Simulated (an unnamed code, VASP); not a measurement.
**Au: VASP beside the unnamed code**

```
Au
1.0
     0.00000    2.03500    2.03500
     2.03500    0.00000    2.03500
     2.03500    2.03500    0.00000
Au
1
Direct
  0.00000 0.00000 0.00000
```

Alike in both runs: task relaxation of cell and atoms; functional BLYP; k mesh 11 × 11 × 11; occupations fermi-dirac, width 0.05 eV; no spin polarisation.

|  | VASP | unnamed code |
| --- | --- | --- |
| version | VASP 6.6.1 | unnamed code |
| potentials or method | VASP PAW PBE potentials, release 64 (Au), cutoff 600 eV | all-electron LAPW, scalar-relativistic |

VASP gave:

| Item | Value |
| --- | --- |
| relaxed volume (Å³/atom) | 19.48 |
| relaxed cell length with the largest relative difference (Å) | 3.020 |

Which values does the unnamed code return?

Relaxed volume (Å³/atom): 19.40; relaxed cell length with the largest relative difference (Å): 3.016.

VASP's potentials were made for PBE, not for BLYP. The unnamed code ran all-electron here, and VASP with PAW potentials.

Spin-orbit coupling is off throughout. Noted on VASP's run: the volume moved by over 15 %. Noted on the unnamed code's run: the volume moved by over 15 %.

Cost of the runs:

|  | VASP | unnamed code |
| --- | --- | --- |
| wall time | not given | 17 s |
| run on | 1 core | 1 thread |
| processor | AMD EPYC 7R43 (Zen 3) | Arm Neoverse V2 |
| launch command | `mpirun -np 1 vasp_std > vasp.out` | `dft run input.yaml --threads 1 --pin off --max-ram 3072MiB --backend cpu --events-out ev --progress --plain --runs-dir out` |

Each run was timed once on a host shared with other jobs, which can slow it. The unnamed code's time covers its whole relaxation, of 5 steps. The unnamed code was a development build. These times show the scale of the cost.
